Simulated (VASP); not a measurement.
Write the native input for VASP 6.6.1 that does the following.

```
Task                   : relaxation of cell and atoms
Functional             : r2SCAN
Dispersion             : rVV10
Potentials or basis    : VASP PAW PBE potentials, release 64 (N)
Cutoff                 : 600 eV
k mesh                 : 7 × 7 × 5
Occupations            : fermi-dirac, width 0.05 eV
Spin                   : no spin polarisation
Dipole correction      : no
Further INCAR settings : ALGO = Normal; EDIFF = 1e-06; IBRION = 2; EDIFFG = -0.01; NSW = 60; ISIF = 3
```

N:

```xyz
4
Lattice="4.0841 0.0000 0.0000 0.0000 4.0841 0.0000 0.0000 0.0000 5.3459" Properties=species:S:1:pos:R:3 pbc="T T T"
N     1.6511    2.4330    2.6730
N     0.3909    0.3909    0.0000
N     2.4330    1.6511    2.6730
N     3.6931    3.6931    0.0000
```

One way to write it, as run:

POSCAR

```
N
1.0
    4.0840619700      0.0000000000      0.0000000000
    0.0000000000      4.0840619700      0.0000000000
    0.0000000000      0.0000000000      5.3459132500
N
4
Direct
    0.4042752000      0.5957248000      0.5000000000
    0.0957248000      0.0957248000      0.0000000000
    0.5957248000      0.4042752000      0.5000000000
    0.9042752000      0.9042752000      0.0000000000
```

INCAR.step1

```
SYSTEM = N
PREC = Accurate
ENCUT = 600
ISMEAR = -1
SIGMA = 0.05
LREAL = .False.
LASPH = .True.
NELM = 60
GGA = PE
ALGO = Normal
EDIFF = 1E-4
LWAVE = .True.
LCHARG = .False.
```

INCAR.step2

```
SYSTEM = N
PREC = Accurate
ENCUT = 600
EDIFF = 1E-6
ISMEAR = -1
SIGMA = 0.05
LREAL = .False.
LASPH = .True.
NELM = 60
ALGO = Normal
ISIF = 3
LWAVE = .False.
LCHARG = .False.
METAGGA = R2SCAN
LMIXTAU = .True.
LUSE_VDW = .True.
IVDW_NL = 2
BPARAM = 11.95
CPARAM = 0.0093
IBRION = 2
NSW = 60
EDIFFG = -0.01
ISTART = 1
```

KPOINTS

```
Automatic mesh
0
Gamma
  7 7 5
  0 0 0
```

Potentials or basis: VASP PAW PBE potentials, release 64 (N).

Launch:

```console
$ cat potpaw_PBE.64/N/POTCAR > POTCAR
$ cp INCAR.step1 INCAR
$ mpirun -np 1 vasp_std > vasp.out
$ cp INCAR.step2 INCAR
$ mpirun -np 1 vasp_std > vasp.out
```

It gave:

| Quantity | Value |
| --- | --- |
| Relaxed volume | 19.30 Å³/atom |
| Relaxed cell | a = 3.897 Å, b = 3.897 Å, c = 5.081 Å, α = 90.00°, β = 90.00°, γ = 90.00° |
| Space group after relaxing (to 0.1 Å) | P4_2/mnm (No. 136) |
| Energy gained by relaxing | 4.1 meV/atom |
| Ionic steps | 11 |
| Pressure after relaxing | 0.0 GPa |
| Largest force after relaxing | 0.009 eV/Å |
| Band gap on the k mesh | 7.19 eV (least direct gap 7.46 eV) |

Caveat: the standard files for N, O and F lose accuracy on very short bonds; the PAW data sets were made with another functional, which shifts forces and pressure a little.

Run time: 18 min on 1 thread of Intel(R) Xeon(R) 6975P-C (Granite Rapids), on a shared host, peak memory 0.48 GiB.
